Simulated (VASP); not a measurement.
Set up this calculation in VASP 6.6.1, as the native input.

- Task: single point
- Functional: PBE
- Potentials or basis: VASP PAW PBE potentials, release 64 (Hf_pv, S)
- Cutoff: 500 eV
- k mesh: 6 × 6 × 4
- Occupations: gaussian, width 0.1 eV
- Spin: no spin polarisation
- Dipole correction: no
- Further INCAR settings: ALGO = Normal; EDIFF = 1e-06; NBANDS = 29

The structure of HfS5 lies in POSCAR:

```
HfS5
1.0
    4.9508956200      0.0000000000      0.0000000000
   -2.4754478100      4.2876013800      0.0000000000
    0.0000000000      0.0000000000      6.7205970800
Hf S
1 5
Direct
    0.0000000000      0.0000000000      0.5000000000
    0.6666666700      0.3333333300      0.7959949400
    0.0000000000      0.0000000000      0.0000000000
    0.6666666700      0.3333333300      0.2040050600
    0.3333333300      0.6666666700      0.2040050600
    0.3333333300      0.6666666700      0.7959949400
```

The cell was generated, and may not be a known phase.

The input as run:

INCAR

```
SYSTEM = HfS5
PREC     = Accurate       ! precision mode
ENCUT    = 500            ! plane-wave cutoff, eV
EDIFF    = 1E-6           ! SCF threshold, eV
ISMEAR   = 0              ! smearing method
SIGMA    = 0.1            ! smearing width, eV
LREAL    = .False.        ! projectors in reciprocal space
LASPH    = .True.         ! aspherical terms in the spheres
NELM     = 120            ! most SCF steps
ALGO     = Normal         ! electronic algorithm
ISIF     = 2              ! what is computed and relaxed
LWAVE    = .False.        ! write WAVECAR
LCHARG   = .False.        ! write CHGCAR
GGA      = PE             ! functional
NBANDS   = 29             ! bands
GGA_COMPAT= .False.
```

KPOINTS

```
Automatic mesh
0
Gamma
  6 6 4
  0 0 0
```

Potentials or basis: VASP PAW PBE potentials, release 64 (Hf_pv, S).

Run with:

```console
$ cat potpaw_PBE.64/Hf_pv/POTCAR potpaw_PBE.64/S/POTCAR > POTCAR
$ mpirun -np 1 vasp_std > vasp.out
```

It gave:

The pressure is -13.9 GPa and the largest force is 1.491 eV/Å. The band gap on the k mesh is zero (bands 20 and 21 overlap by 0.62 eV).

Caveat: the cell stands under tension; spin-orbit coupling is left out, which moves the levels of the heavy elements; forces of over 1 eV/Å act on the atoms, so gaps and moduli don't describe the material at rest.

It took 120 s on 1 thread of Intel Xeon 8481C (shared host), peak memory 0.27 GiB.
